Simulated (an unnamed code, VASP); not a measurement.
AlSi62 in VASP and in the unnamed code

```
Si Al
1.0
    10.86000    0.00000    0.00000
     0.00000   10.86000    0.00000
     0.00000    0.00000   10.86000
Si Al
62 1
Direct
  0.50193 0.00143 0.99636
  0.62369 0.12516 0.12470
  0.75177 0.24961 0.00532
  0.87436 0.37211 0.12008
  0.74596 0.99369 0.24751
  0.87292 0.12466 0.37323
  0.25190 0.25406 0.99937
  0.37592 0.37036 0.12317
  0.50317 0.50122 0.00267
  0.62188 0.62386 0.12608
  0.74880 0.74816 0.00039
  0.87712 0.87366 0.12758
  0.24953 0.99922 0.25101
  0.38141 0.12771 0.37981
  0.49753 0.24881 0.25499
  0.62419 0.37554 0.37304
  0.74715 0.49759 0.25086
  0.86992 0.62514 0.37844
  0.49810 0.00409 0.50353
  0.62180 0.12265 0.62615
  0.74984 0.25108 0.49548
  0.87492 0.37672 0.62915
  0.75244 0.00097 0.74943
  0.87195 0.11995 0.87675
  0.00234 0.50223 0.00090
  0.12447 0.63087 0.12596
  0.25219 0.75282 0.99963
  0.37321 0.87220 0.12230
  0.00381 0.24706 0.24844
  0.12272 0.37257 0.37733
  0.25188 0.50215 0.25708
  0.37390 0.62865 0.37745
  0.49703 0.75291 0.24759
  0.62493 0.87978 0.37178
  0.99940 0.99750 0.50228
  0.12554 0.12307 0.63054
  0.24972 0.25018 0.50226
  0.37533 0.37087 0.62791
  0.50176 0.50021 0.50444
  0.62414 0.62460 0.62684
  0.74257 0.75276 0.49771
  0.87950 0.87205 0.62840
  0.25257 0.99842 0.74515
  0.37595 0.12348 0.87368
  0.49617 0.25054 0.74860
  0.62758 0.37237 0.87570
  0.75273 0.49970 0.75027
  0.87089 0.62438 0.87566
  0.00181 0.75040 0.24754
  0.12528 0.87421 0.37430
  0.00676 0.49583 0.50147
  0.11975 0.62750 0.62355
  0.25434 0.74919 0.49858
  0.37876 0.87492 0.62747
  0.00395 0.25118 0.74866
  0.12495 0.37496 0.87271
  0.25155 0.50348 0.75240
  0.37434 0.62133 0.87500
  0.49710 0.75273 0.74794
  0.62411 0.87388 0.87834
  0.99295 0.74840 0.74905
  0.12502 0.87431 0.87302
  0.00041 0.00171 0.00087
```

Alike in both runs: task relaxation of the atoms; functional PBE; k mesh 1 × 1 × 1; occupations gaussian, width 0.05 eV; collinear spin.

```csv
,VASP,unnamed code
version,VASP 6.6.1,unnamed code
potentials or method,"VASP PAW PBE potentials, release 64 (Si, Al)","scalar-relativistic, plane waves, PAW"
plane-wave cutoff (eV),520,420
valence electrons in the cell,251,251
```

|  | VASP | unnamed code | unnamed code less VASP |
| --- | --- | --- | --- |
| net moment per atom (μB) | 0.01 | 0.01 | 0.000 |
| size of the moment on the site where the two differ most (μB) | 0.03 | 0.03 | +0.001 |

Site moments also hang on the region over which each program counts them.

The k mesh is coarse, so the values compare programs but aren't converged.

Time and hardware:

|  | VASP | unnamed code |
| --- | --- | --- |
| wall time | not given | 93 s |
| run on | 1 MPI rank | 4 threads |
| processor | AMD EPYC 7R13 (Zen 3) | Arm Neoverse V1 |
| GPUs | 1 NVIDIA H100 GPU | none |
| launch command | `mpirun -np 1 vasp_gam > vasp.out` | `dft run input.yaml --threads 4 --pin off --max-ram 10240MiB --backend cpu --events-out ev --progress --plain --runs-dir out` |

Each time is that of a single run on a host shared with other jobs, which can slow it. The unnamed code's time covers its whole relaxation, of 8 steps. The unnamed code was a development build. These times show the scale of the cost.
